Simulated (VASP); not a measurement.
A run of VASP 6.6.1 is set up as follows.

Contents of INCAR:

```
ALGO     = Normal         # electronic algorithm
EDIFF    = 1E-7           # SCF threshold, eV
ENCUT    = 520            # plane-wave cutoff, eV
GGA      = PE             # functional
ISIF     = 2              # what is computed and relaxed
ISMEAR   = 0              # smearing method
LASPH    = T              # aspherical terms in the spheres
LCHARG   = F              # write CHGCAR
LREAL    = F              # projectors in reciprocal space
LWAVE    = F              # write WAVECAR
NBANDS   = 13             # bands
NELM     = 60             # most SCF steps
PREC     = Accurate       # precision mode
SIGMA    = 0.1            # smearing width, eV
```

File KPOINTS:

```
k-points
0
Gamma
  14 14 14
```

The input POSCAR:

```
AlCo
1.0
    2.7329323612      0.0000000000      0.0000000000
    0.0000000000      2.7329323612      0.0000000000
    0.0000000000      0.0000000000      2.7329323612
Al Co
1 1
Direct
    0.0000000000      0.0000000000      0.0000000000
    0.5000000000      0.5000000000      0.5000000000
```

Potentials or basis: VASP PAW PBE potentials, release 64 (Al, Co).

Launch:

```bash
$ cat potpaw_PBE.64/Al/POTCAR potpaw_PBE.64/Co/POTCAR > POTCAR
$ mpirun -np 1 vasp_std > vasp.out
```

(1) Predict the pressure.

(2) Predict the band gap on the k mesh.

Results:

(1) 30.0 GPa.

(2) zero (bands 6 and 7 overlap by 2.67 eV).

Caveat: the cell stands under pressure; the run has no spin polarisation.

The PBE single point behind this (2 atoms in its input) took 60 s of wall time on one MPI rank of Intel Xeon 8259CL. The host was shared, so the time is rough.
